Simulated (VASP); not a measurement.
Input of a VASP 6.6.1 run:

INCAR

```
SYSTEM = TaHO2
PREC = Accurate ; ENCUT = 700
EDIFF = 1E-6 ; ISMEAR = 0
SIGMA = 0.1 ; LREAL = .FALSE.
LASPH = .TRUE. ; NELM = 120
ALGO = Normal ; ISIF = 2
LWAVE = .FALSE. ; LCHARG = .TRUE.
GGA = PE ; LELF = .TRUE.
LVHAR = .TRUE. ; NBANDS = 36
GGA_COMPAT = .FALSE.
```

File KPOINTS:

```
Automatic mesh
0
G
  6 4 4
  0 0 0
```

File POSCAR:

```
TaHO2
1.0
    2.9537114620      0.0000000000      0.0000000000
    0.0000000000      5.0510613784      0.0000000000
    0.0000000000      0.0000000000      5.1153240445
Ta H O
2 2 4
Direct
    0.5000000000      0.0003171571      0.2498812571
    0.0000000000      0.9996828429      0.7498812571
    0.0000000000      0.5262663172      0.0836075949
    0.5000000000      0.4737336828      0.5836075949
    0.0000000000      0.2507326440      0.0828248464
    0.5000000000      0.2605411169      0.5836901160
    0.0000000000      0.7394588831      0.0836901160
    0.5000000000      0.7492673560      0.5828248464
```

Potentials or basis: VASP PAW PBE potentials, release 64 (Ta_sv_GW, H, O).

Command:

```sh
$ cat potpaw_PBE.64/Ta_sv_GW/POTCAR potpaw_PBE.64/H/POTCAR potpaw_PBE.64/O/POTCAR > POTCAR
$ mpirun -np 1 vasp_std > vasp.out
```

(1) Predict the band gap on the k mesh.

(2) Predict the pressure.

(3) Estimate the largest force.

Answers

(1) 1.34 eV.

(2) -0.1 GPa.

(3) 0.057 eV/Å.

Caveat: spin-orbit coupling is left out, which moves the levels of the heavy elements.

Cost: the PBE single point behind this (8 atoms in its input) took 2.7 min of wall time on one MPI rank of Intel Xeon Platinum 8259CL (Skylake/Cascade Lake). The host was shared with other jobs.
